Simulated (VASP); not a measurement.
# Ni (Fm-3m) in VASP: a series of runs

The runs below take Ni through single point, with LDA.

Program: VASP 6.6.1. These are calculated values, not measurements. Logs are shortened: lines on timing, memory, paths and dates and some standing lists are left out, and cuts for length are marked.

**1. The cell of the first run**

The structure is cubic, space group Fm-3m (No. 225). Conventional cell: a = 3.524 Å, b = 3.524 Å, c = 3.524 Å, α = 90.00°, β = 90.00°, γ = 90.00°. Within 3.3 Å of Ni (site symmetry m-3m) lie 12 Ni at 2.49 Å.

**2. Single point, LDA**

The input, INCAR:

```
SYSTEM = Ni
ALGO     = Normal         ! electronic algorithm
EDIFF    = 1E-6           ! SCF threshold, eV
ENCUT    = 520            ! plane-wave cutoff, eV
GGA      = CA             ! functional
ISIF     = 2              ! what is computed and relaxed
ISMEAR   = -1             ! smearing method
LASPH    = .True.         ! aspherical terms in the spheres
LCHARG   = .False.        ! write CHGCAR
LREAL    = .False.        ! projectors in reciprocal space
LWAVE    = .False.        ! write WAVECAR
NBANDS   = 17             ! bands
NELM     = 100            ! most SCF steps
PREC     = Accurate       ! precision mode
SIGMA    = 0.1            ! smearing width, eV
```

The input, KPOINTS:

```
k-points
0
Gamma
  15 15 15
  0 0 0
```

The input, POSCAR:

```
Ni
1.0
    0.0000000000      1.7619350000      1.7619350000
   -1.7619350000      1.7619350000      0.0000000000
   -1.7619350000     -1.7619350000      3.5238700000
Ni
2
Direct
    0.0000000000      0.0000000000      0.0000000000
    0.0000000000      0.5000000000      0.5000000000
```

Potentials or basis: VASP PAW LDA potentials, release 64 (Ni).

Run with:

```
$ cat potpaw_LDA.64/Ni/POTCAR > POTCAR
$ mpirun -np 1 vasp_std > vasp.out
```

OUTCAR:

```text
SYSTEM = Ni
   EDIFF = 1E-6
   ENCUT = 520
   GGA = CA
   ISIF = 2
   ISMEAR = -1
   LASPH = .True.
   LREAL = .False.
   NELM = 100
   PREC = Accurate

 ion  position               nearest neighbor table
   1  0.000  0.000  0.000-   2 2.49   2 2.49   2 2.49   2 2.49   2 2.49   2 2.49
   2  0.000  0.500  0.500-   1 2.49   1 2.49   1 2.49   1 2.49   1 2.49   1 2.49

  LATTYP: Found a trigonal (rhomboedric) cell.
 ALAT       =     4.3158417100
 COS(alpha) =     0.8333333333

  Lattice vectors:

 A1 = (  -3.5238700000,  -1.7619350000,   1.7619350000)
 A2 = (  -1.7619350000,  -3.5238700000,   1.7619350000)
 A3 = (  -1.7619350000,  -1.7619350000,   3.5238700000)

Analysis of symmetry for initial positions (statically):
=====================================================================
 Subroutine PRICEL returns following result:

  LATTYP: Found a face centered cubic cell.
 ALAT       =     3.5238700000

  Lattice vectors:

 A1 = (   1.7619350000,   1.7619350000,   0.0000000000)
 A2 = (   0.0000000000,   1.7619350000,   1.7619350000)
 A3 = (   1.7619350000,   0.0000000000,   1.7619350000)

   2 primitive cells build up your supercell.

 Routine SETGRP: Setting up the symmetry group for a
 trigonal (rhombohedral) supercell.

 Subroutine GETGRP returns: Found 12 space group operations
 (whereof 12 operations were pure point group operations)
 out of a pool of 12 trial point group operations.

The static configuration has the point symmetry D_3d.

Analysis of symmetry for dynamics (positions and initial velocities):
=====================================================================
 Subroutine PRICEL returns following result:

  LATTYP: Found a face centered cubic cell.
 ALAT       =     3.5238700000

  Lattice vectors:

 A1 = (   1.7619350000,   1.7619350000,   0.0000000000)
 A2 = (   0.0000000000,   1.7619350000,   1.7619350000)
 A3 = (   1.7619350000,   0.0000000000,   1.7619350000)

   2 primitive cells build up your supercell.

 Routine SETGRP: Setting up the symmetry group for a
 trigonal (rhombohedral) supercell.

 Subroutine GETGRP returns: Found 12 space group operations
 (whereof 12 operations were pure point group operations)
 out of a pool of 12 trial point group operations.

The dynamic configuration has the point symmetry D_3d.

 Subroutine INISYM returns: Found 12 space group operations
 (whereof 12 operations are pure point group operations),
 and found     2 'primitive' translations

----------------------------------------------------------------------------------------

                                     Primitive cell

  volume of cell :      10.9396

  direct lattice vectors                    reciprocal lattice vectors
     1.761935000  1.761935000  0.000000000     0.283778914  0.283778914 -0.283778914
     0.000000000  1.761935000  1.761935000    -0.283778914  0.283778914  0.283778914
     1.761935000  0.000000000  1.761935000     0.283778914 -0.283778914  0.283778914

  length of vectors
     2.491752373  2.491752373  2.491752373     0.491519496  0.491519496  0.491519496

  position of ions in fractional coordinates (direct lattice)
     0.000000000  0.000000000  0.000000000

  ion indices of the primitive-cell ions
   primitive index   ion index
                 1           1

----------------------------------------------------------------------------------------

 KPOINTS: k-points

Automatic generation of k-mesh.
 Grid dimensions read from file:
 generate k-points for:   15   15   15

 Generating k-lattice:

  Cartesian coordinates                     Fractional coordinates (reciprocal lattice)
     0.018918594  0.018918594  0.018918594     0.066666667  0.000000000  0.000000000
    -0.028377891  0.009459297 -0.009459297     0.000000000  0.066666667 -0.000000000
    -0.009459297 -0.009459297  0.009459297     0.000000000  0.000000000  0.066666667

  Length of vectors
     0.032767966  0.031372939  0.016383983

  Shift w.r.t. Gamma in fractional coordinates (k-lattice)
     0.000000000  0.000000000  0.000000000

 Subroutine IBZKPT returns following result:
 ===========================================

 Found    344 irreducible k-points:

 Following reciprocal coordinates:
            Coordinates               Weight
  0.000000  0.000000  0.000000      1.000000
  0.066667  0.000000  0.000000      6.000000
  0.133333  0.000000  0.000000      6.000000
  0.200000  0.000000  0.000000      6.000000
  0.266667  0.000000  0.000000      6.000000
  0.333333  0.000000  0.000000      6.000000
[... 16 lines left out ...]
  0.466667  0.133333 -0.000000     12.000000
 -0.466667  0.133333 -0.000000     12.000000
 [... further k-points ...]
   k-points           NKPTS =    344   k-points in BZ     NKDIM =    344   number of bands    NBANDS=     17
   number of dos      NEDOS =    301   number of ions     NIONS =      2
   total plane-waves  NPLWV =  12800
   dimension x,y,z NGX =    20 NGY =   20 NGZ =   32
   dimension x,y,z NGXF=    40 NGYF=   40 NGZF=   64
   ions per type =               2
   NGX,Y,Z   is equivalent  to a cutoff of  13.34, 13.34, 12.33 a.u.
   NGXF,Y,Z  is equivalent  to a cutoff of  26.69, 26.69, 24.65 a.u.
 SYSTEM =  Ni
   PREC   = accura    normal or accurate (medium, high low for compatibility)
   ISTART =      0    job   : 0-new  1-cont  2-samecut
   ICHARG =      2    charge: 1-file 2-atom 10-const
   ISPIN  =      1    spin polarized calculation?
   LNONCOLLINEAR =      F non collinear calculations
   LSORBIT =      F    spin-orbit coupling
   LASPH  =      T    aspherical Exc in radial PAW
   ENCUT  =  520.0 eV  38.22 Ry    6.18 a.u.   4.63  4.63  8.02*2*pi/ulx,y,z
   NELM   =    100;   NELMIN=  2; NELMDL= -5     # of ELM steps
   EDIFF  = 0.1E-05   stopping-criterion for ELM
   LREAL  =      F    real-space projection
   EDIFFG = 0.1E-04   stopping-criterion for IOM
   NSW    =      0    number of steps for IOM
   IBRION =     -1    ionic relax: 0-MD 1-quasi-New 2-CG
   NFREE  =      0    steps in history (QN), initial steepest desc. (CG)
   ISIF   =      2    stress and relaxation
   ISYM   =      2    0-nonsym 1-usesym 2-fastsym
   POTIM  = 0.5000    time-step for ionic-motion
   TEBEG  =    0.0;   TEEND  =   0.0 temperature during run
   PSTRESS=    0.0 pullay stress
   NELECT =      20.0000    total number of electrons
   NUPDOWN=      -1.0000    fix difference up-down
   EMIN   =  10.00;   EMAX   =-10.00  energy-range for DOS
   EFERMI =   0.00;   METHOD = LEGACY
   ISMEAR =    -1;   SIGMA  =   0.10  broadening in eV -4-tet -1-fermi 0-gaus
   EFERMI_NEDOS =   21; number of points for ismear=-14 and -15
   IALGO  =     38    algorithm
   IMIX   =      4    mixing-type and parameters
     AMIX     =   0.40;   BMIX     =  1.00
     AMIX_MAG =   1.60;   BMIX_MAG =  1.00
  volume/ion in A,a.u.               =      10.94        73.82
  Fermi-wavevector in a.u.,A,eV,Ry     =   1.588821  3.002436 34.345893  2.524352
  Thomas-Fermi vector in A             =   2.687765
   LORBIT       =      0    0 simple, 1 ext, 2 COOP (PROOUT), +10 PAW based schemes
   GGA     = CA    functional components
   LHFCALC =     F    Hartree Fock is set to
   AEXX    =    0.0000 exact exchange contribution
   IVDW    =     0    specifies the selected vdW correction
   LEPSILON=     F    determine dielectric tensor
   LRPA    =     F    only Hartree local field effects (RPA)
 non-spin polarized calculation
  energy-cutoff  :      520.00
  volume of cell :       21.88
 maximum number of plane-waves:       601
   NGX =  9   NGY =  9   NGZ = 15

 number of electron      20.0000015 magnetization

 Free energy of the ion-electron system (eV)
  ---------------------------------------------------
  ext. energy  EPLUGINS =         0.00000000
  ---------------------------------------------------
  free energy    TOTEN  =       -13.06745516 eV

  energy without entropy =      -12.89221998  energy(sigma->0) =      -12.97983757

 E-fermi :   8.8199     XC(G=0): -13.5791

 val. band max:        8.8197473362   @ k =  -0.2667   0.4000   0.1333
 cond. band min:       8.8222303550   @ k =   0.4667   0.4667   0.0667
 fundamental gap:      0.0024830188
 Fermi energy:         8.8199438861

 k-point     1 :       0.0000    0.0000    0.0000
  band No.  band energies     occupation
      1       0.0220      2.00000
      2       4.3918      2.00000
      3       6.9055      2.00000
      4       6.9055      2.00000
      5       6.9383      2.00000
      6       6.9383      2.00000
[... 9 lines left out ...]
     16      33.4694      0.00000
     17      33.4694      0.00000

 k-point     2 :       0.0667    0.0000    0.0000
  band No.  band energies     occupation
      1       0.1952      2.00000
      2       4.4841      2.00000
      3       6.8268      2.00000
      4       6.8915      2.00000
      5       6.9760      2.00000
      6       6.9777      2.00000
[... 9 lines left out ...]
     16      32.2061      0.00000
     17      32.4659      0.00000

 k-point     3 :       0.1333    0.0000    0.0000
  band No.  band energies     occupation
      1       0.7041      2.00000
      2       4.7364      2.00000
      3       6.5774      2.00000
      4       6.7696      2.00000
      5       7.0726      2.00000
      6       7.0729      2.00000
[... 9 lines left out ...]
     16      30.2387      0.00000
     17      31.6684      0.00000

 k-point     4 :       0.2000    0.0000    0.0000
  band No.  band energies     occupation
      1       1.5103      2.00000
      2       5.0390      2.00000
      3       6.1428      2.00000
      4       6.6295      2.00000
      5       6.8631      2.00000
      6       7.1498      2.00000
[... 9 lines left out ...]
     16      28.3470      0.00000
     17      31.1258      0.00000
[... 343 lines left out ...]
      1       3.8673      2.00000
      2       5.1462      2.00000
      3       5.6026      2.00000
      4       6.4827      2.00000
      5       6.9111      2.00000
      6       7.0662      2.00000
[... 9 lines left out ...]
     16      22.0511      0.00000
     17      28.3986      0.00000

 k-point    23 :       0.4667    0.1333   -0.0000
  band No.  band energies     occupation
      1       4.4641      2.00000
      2       4.9303      2.00000
      3       5.3983      2.00000
      4       6.7267      2.00000
      5       6.9727      2.00000
      6       7.1680      2.00000
[... 9 lines left out ...]
     16      22.4684      0.00000
     17      28.4149      0.00000

 k-point    24 :      -0.4667    0.1333   -0.0000
  band No.  band energies     occupation
      1       4.6677      2.00000
      2       4.8129      2.00000
      3       5.2843      2.00000
      4       6.6754      2.00000
      5       7.1046      2.00000
      6       7.3821      2.00000
[... 9 lines left out ...]
     16      24.0913      0.00000
     17      28.6164      0.00000

 [... further k-points ...]

------------------------ aborting loop because EDIFF is reached ----------------------------------------

  FORCE on cell =-STRESS in cart. coord.  units (eV):
  Direction    XX          YY          ZZ          XY          YZ          ZX
  --------------------------------------------------------------------------------------
  -------------------------------------------------------------------------------------
  Total       -2.4755917     -2.4755917     -2.4755917      0.0052821     -0.0052821     -0.0052821
  in kB     -181.2842063   -181.2842063   -181.2842063      0.3868010     -0.3868010     -0.3868010
  external PRESSURE =    -181.2842063 kB  Pullay stress =       0.0000000 kB

 VOLUME and BASIS-vectors are now :
 -----------------------------------------------------------------------------
  energy-cutoff  :      520.00
  volume of cell :       21.88
      direct lattice vectors                 reciprocal lattice vectors
     0.000000000  1.761935000  1.761935000     0.283778914  0.283778914  0.283778914
    -1.761935000  1.761935000  0.000000000    -0.425668370  0.141889457 -0.141889457
    -1.761935000 -1.761935000  3.523870000    -0.141889457 -0.141889457  0.141889457

 POSITION                                       TOTAL-FORCE (eV/Angst)
 -----------------------------------------------------------------------------------
      0.00000      0.00000      0.00000        -0.000000      0.000000      0.000000
     -1.76194      0.00000      1.76194         0.000000     -0.000000     -0.000000
 -----------------------------------------------------------------------------------
    total drift:                               -0.000000     -0.000000      0.000000

  FREE ENERGIE OF THE ION-ELECTRON SYSTEM (eV)
  ---------------------------------------------------
  free  energy   TOTEN  =       -13.0674551636 eV

  energy  without entropy=      -12.8922199813  energy(sigma->0) =      -12.97983757
```

It took 52 s on 1 thread of Intel Xeon 6975P-C (Granite Rapids), shared host; peak memory 0.21 GiB.

What came out:

| Item | Value |
| --- | --- |
| Free energy | -13.0675 eV |
| Pressure | -18.1 GPa |
| Band gap on the k mesh | zero (band 10 reaches 8.94 eV, above the bottom of band 11 at 8.20 eV) |

Levels at points of the mesh, in eV from the Fermi level:
```tsv
k point	band 8	band 9	band 10	band 11	band 12	band 13
(0.00, 0.00, 0.00)	-0.76	-0.76	-0.10	-0.04	-0.04	6.00
```

Caveat: the run has no spin polarisation. Spin polarisation is off, so any magnetic state and its effect on volume and gap are missing.

**3. Single point, LDA, collinear spin, ferromagnetic start**

The input, INCAR:

```
SYSTEM = Ni
PREC = Accurate
ENCUT = 520
EDIFF = 1E-6
ISMEAR = -1
SIGMA = 0.1
LREAL = .False.
LASPH = .True.
NELM = 150
ALGO = Normal
ISIF = 2
LWAVE = .False.
LCHARG = .False.
ISPIN = 2
MAGMOM = 1.5 1.5
LORBIT = 11
LMAXMIX = 4
NBANDS = 21
```

The input, KPOINTS:

```
Automatic mesh
0
Gamma
  15 15 15
  0 0 0
```

POSCAR is that of step 2.

Potentials or basis: VASP PAW LDA potentials, release 64 (Ni).

Run with:

```
$ cat potpaw_LDA.64/Ni/POTCAR > POTCAR
$ mpirun -np 1 vasp_std > vasp.out
```

OUTCAR:

```text
SYSTEM = Ni
   PREC = Accurate
   ENCUT = 520
   EDIFF = 1E-6
   ISMEAR = -1
   LREAL = .False.
   LASPH = .True.
   NELM = 150
   ISIF = 2
   ISPIN = 2
   LORBIT = 11

 ion  position               nearest neighbor table
   1  0.000  0.000  0.000-   2 2.49   2 2.49   2 2.49   2 2.49   2 2.49   2 2.49
   2  0.000  0.500  0.500-   1 2.49   1 2.49   1 2.49   1 2.49   1 2.49   1 2.49

  LATTYP: Found a trigonal (rhomboedric) cell.
 ALAT       =     4.3158417100
 COS(alpha) =     0.8333333333

  Lattice vectors:

 A1 = (  -3.5238700000,  -1.7619350000,   1.7619350000)
 A2 = (  -1.7619350000,  -3.5238700000,   1.7619350000)
[... 1395 lines left out ...]
 -----------------------------------------------------------------------------
  energy-cutoff  :      520.00
  volume of cell :       21.88
      direct lattice vectors                 reciprocal lattice vectors
     0.000000000  1.761935000  1.761935000     0.283778914  0.283778914  0.283778914
    -1.761935000  1.761935000  0.000000000    -0.425668370  0.141889457 -0.141889457
    -1.761935000 -1.761935000  3.523870000    -0.141889457 -0.141889457  0.141889457

 POSITION                                       TOTAL-FORCE (eV/Angst)
 -----------------------------------------------------------------------------------
      0.00000      0.00000      0.00000        -0.000000     -0.000000      0.000000
     -1.76194      0.00000      1.76194         0.000000      0.000000      0.000000
 -----------------------------------------------------------------------------------
    total drift:                               -0.000000     -0.000000      0.000000

  FREE ENERGIE OF THE ION-ELECTRON SYSTEM (eV)
  ---------------------------------------------------
  free  energy   TOTEN  =       -13.1074905924 eV

  energy  without entropy=      -12.9908455911  energy(sigma->0) =      -13.04916809

 total charge

# of ion       s       p       d       tot
------------------------------------------
    1        0.497   0.491   8.323   9.311
    2        0.497   0.491   8.323   9.311
--------------------------------------------------
tot          0.994   0.981  16.647  18.622

 magnetization (x)

# of ion       s       p       d       tot
------------------------------------------
    1       -0.005  -0.017   0.611   0.589
    2       -0.005  -0.017   0.611   0.589
--------------------------------------------------
tot         -0.009  -0.034   1.221   1.177
```

It took 2.5 min on 1 thread of Intel Xeon 6975P-C (Granite Rapids), shared host; peak memory 0.3 GiB.

What came out:

| Property | Result |
| --- | --- |
| Free energy | -13.1075 eV |
| Pressure | -17.4 GPa |
| Net moment | 1.17 μB per cell |
| Site moments | Ni +0.59 μB |
| Valence electrons inside the program's atomic spheres | Ni 9.31 |

**4. Single point, LDA, collinear spin, ferromagnetic start**

The input, INCAR:

```
  ALGO = Normal
  EDIFF = 1E-7
  ENCUT = 520
  ISIF = 2
  ISMEAR = -1
  ISPIN = 2
  LASPH = T
  LCHARG = T
  LELF = T
  LMAXMIX = 4
  LORBIT = 11
  LREAL = F
  LVHAR = T
  LWAVE = F
  MAGMOM = 1.5 1.5
  NBANDS = 21
  NELM = 150
  PREC = Accurate
  SIGMA = 0.1
```

The input, KPOINTS:

```
k-points
0
Gamma
  15 15 15
```

POSCAR is that of step 3.

Run with:

```
$ cat potpaw_LDA.64/Ni/POTCAR > POTCAR
$ mpirun -np 1 vasp_std > vasp.out
```

Wall time 2.6 min (1 thread of Intel Xeon 6975P-C (Granite Rapids), shared host); peak memory 0.3 GiB.

It converged, with:

| Item | Value |
| --- | --- |
| Free energy | -13.1075 eV |
| Pressure | -17.4 GPa |
| Net moment | 1.17 μB per cell |
| Site moments | Ni +0.59 μB |
| Valence electrons inside the program's atomic spheres | Ni 9.31 |

Levels at points of the mesh, in eV from the Fermi level:
Spin up:
```csv
k point,band 8,band 9,band 10,band 11,band 12,band 13,band 14,band 15
"(0.00, 0.00, 0.00)",-1.17,-1.17,-0.48,-0.48,-0.23,5.70,22.28,23.76
```
Spin down:
```tsv
k point	band 5	band 6	band 7	band 8	band 9	band 10	band 11	band 12	band 13	band 14
(0.00, 0.00, 0.00)	-1.71	-1.71	-1.71	-0.61	-0.61	-0.20	0.15	0.15	6.07	22.25
```
